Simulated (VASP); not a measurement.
A run of VASP 6.6.1:

The input INCAR:

```
SYSTEM = Si6Sn
PREC = Accurate
ENCUT = 500
EDIFF = 1E-6
ISMEAR = 0
SIGMA = 0.2
LREAL = .FALSE.
LASPH = .TRUE.
NELM = 120
ALGO = Normal
ISIF = 2
LWAVE = .FALSE.
LCHARG = .FALSE.
GGA = PE
NBANDS = 28
GGA_COMPAT = .FALSE.
```

File KPOINTS:

```
Automatic mesh
0
G
  5 5 5
  0 0 0
```

The input POSCAR:

```
Si6Sn
1.0
   -2.5517768280      3.4415375140      5.0660014083
    2.5517768280     -3.4415375140      5.0660014083
    2.5517768280      3.4415375140     -5.0660014083
Si Sn
6 1
Direct
    0.7767510065      0.2767510065      0.5000000000
    0.2232489935      0.7232489935      0.5000000000
    0.3345560709      0.5000000000      0.8345560709
    0.6654439291      0.5000000000      0.1654439291
    0.0000000000      0.0000000000      0.0000000000
    0.0000000000      0.5000000000      0.5000000000
    0.5000000000      0.0000000000      0.5000000000
```

Potentials or basis: VASP PAW PBE potentials, release 64 (Si, Sn_d).

Command:

```bash
$ cat potpaw_PBE.64/Si/POTCAR potpaw_PBE.64/Sn_d/POTCAR > POTCAR
$ mpirun -np 1 vasp_std > vasp.out
```

Hardware: 1 thread of Intel Xeon 8481C, with other jobs on the host.

Q: How long does it take, and how much memory?

A: Wall time 2.2 min on 1 thread of Intel Xeon 8481C, on a shared host, peak memory 0.37 GiB. Counts: scf iterations 13, k points 27.
